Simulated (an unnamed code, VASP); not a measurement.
# Ba3TaGa3Si2O14 in VASP and in the unnamed code

The input INCAR:

```
  PREC = Accurate
  ENCUT = 520
  EDIFF = 1E-8
  ISMEAR = -1
  SIGMA = 0.02
  LREAL = Auto
  LASPH = True
  NELM = 100
  ALGO = Normal
  ISIF = 2
  LWAVE = False
  LCHARG = False
  GGA = PE
  LEFG = True
  NBANDS = 103
```

Contents of KPOINTS:

```
regular mesh
0
Gamma
  4 4 5
```

File POSCAR:

```
Ba3TaGa3Si2O14
1.0
    8.5150000000      0.0000000000      0.0000000000
   -4.2575000000      7.3742063132      0.0000000000
    0.0000000000      0.0000000000      5.1920000000
Ba Ta Ga Si O
3 1 3 2 14
Direct
    0.4321200000      0.0000000000      0.0000000000
    0.0000000000      0.4321200000      0.0000000000
    0.5678800000      0.5678800000      0.0000000000
    0.0000000000      0.0000000000      0.0000000000
    0.7452000000      0.0000000000      0.5000000000
    0.0000000000      0.7452000000      0.5000000000
    0.2548000000      0.2548000000      0.5000000000
    0.3333333333      0.6666666667      0.4817000000
    0.6666666667      0.3333333333      0.5183000000
    0.3333333333      0.6666666667      0.7900000000
    0.6666666667      0.3333333333      0.2100000000
    0.4749000000      0.2992000000      0.6440000000
    0.7008000000      0.1757000000      0.6440000000
    0.8243000000      0.5251000000      0.6440000000
    0.2992000000      0.4749000000      0.3560000000
    0.1757000000      0.7008000000      0.3560000000
    0.5251000000      0.8243000000      0.3560000000
    0.2170000000      0.1068000000      0.2247000000
    0.8932000000      0.1102000000      0.2247000000
    0.8898000000      0.7830000000      0.2247000000
    0.1068000000      0.2170000000      0.7753000000
    0.1102000000      0.8932000000      0.7753000000
    0.7830000000      0.8898000000      0.7753000000
```

Input for the unnamed code:

```yaml
crystal:
  lattice:
    - [8.515, 0.0, 0.0]
    - [-4.2575, 7.3742063132, 0.0]
    - [0.0, 0.0, 5.192]
  atoms:
    - { symbol: Ba, position: [0.43212, 0.0, 0.0] }
    - { symbol: Ba, position: [0.0, 0.43212, 0.0] }
    - { symbol: Ba, position: [0.56788, 0.56788, 0.0] }
    - { symbol: Ta, position: [0.0, 0.0, 0.0] }
    - { symbol: Ga, position: [0.7452, 0.0, 0.5] }
    - { symbol: Ga, position: [0.0, 0.7452, 0.5] }
    - { symbol: Ga, position: [0.2548, 0.2548, 0.5] }
    - { symbol: Si, position: [0.3333333333, 0.6666666667, 0.4817] }
    - { symbol: Si, position: [0.6666666667, 0.3333333333, 0.5183] }
    - { symbol: O, position: [0.3333333333, 0.6666666667, 0.79] }
    - { symbol: O, position: [0.6666666667, 0.3333333333, 0.21] }
    - { symbol: O, position: [0.4749, 0.2992, 0.644] }
    - { symbol: O, position: [0.7008, 0.1757, 0.644] }
    - { symbol: O, position: [0.8243, 0.5251, 0.644] }
    - { symbol: O, position: [0.2992, 0.4749, 0.356] }
    - { symbol: O, position: [0.1757, 0.7008, 0.356] }
    - { symbol: O, position: [0.5251, 0.8243, 0.356] }
    - { symbol: O, position: [0.217, 0.1068, 0.2247] }
    - { symbol: O, position: [0.8932, 0.1102, 0.2247] }
    - { symbol: O, position: [0.8898, 0.783, 0.2247] }
    - { symbol: O, position: [0.1068, 0.217, 0.7753] }
    - { symbol: O, position: [0.1102, 0.8932, 0.7753] }
    - { symbol: O, position: [0.783, 0.8898, 0.7753] }
kpoints:
  mp_grid: { grid: [4, 4, 5] }
scf:
  occupations: { method: fermi_dirac, width: 0.02 }
hamiltonian:
  xc: pbe
  pseudopotentials: { kind: paw }
output:
  forces: true
  stress: true
  populations: true
  efg:
    quadrupole_moments_barn: { Ba: 0.236, Ta: 3.17, Ga: 0.107, O: -0.02558 }
    contact_densities: true
```

Alike in both runs: task electric field gradients; functional PBE; k mesh 4 × 4 × 5; occupations fermi-dirac, width 0.02 eV; no spin polarisation.

|  | VASP | unnamed code |
| --- | --- | --- |
| version | VASP 6.6.1 | unnamed code |
| potentials or method | VASP PAW PBE potentials, release 64 (Ba_sv, Ta_pv, Ga_d, Si, O) | plane-wave PAW, scalar-relativistic |
| plane-wave cutoff (eV) | 520 | 420 |
| valence electrons in the cell | 172 | 174 |

|  | VASP | unnamed code | unnamed code less VASP |
| --- | --- | --- | --- |
| gap on the k mesh at the Fermi level (eV) | 3.93 | 3.96 | +0.028 |
| pressure (GPa) | 6.1 | 5.1 | -0.93 |
| traceless stress, the component that is largest in VASP (GPa) | 0.03 | 0.06 | +0.037 |
| rms of the force components (eV/Å) | 0.172 | 0.175 | +0.0027 |
| size of Vzz on the site where it differs most (V/Å²) | 98.3 | 120.3 | +22.03 |

Atom by atom the forces differ by 0.022 eV/Å (rms over components). VASP's potentials hold 172 valence electrons a cell and the unnamed code's 174, so a difference there can come from the potentials and not from the codes.

Spin-orbit coupling is off throughout.

Run times:

- unnamed code: 50 s of wall time on 2 threads of an Arm Neoverse V2, started by `dft run input.yaml --threads 2 --pin off --max-ram 5120MiB --backend cpu --events-out ev --progress --plain --runs-dir out`.

Each run was timed once on a host shared with other jobs, which can slow it. A run may also have computed things that aren't shown. The unnamed code was a development build.
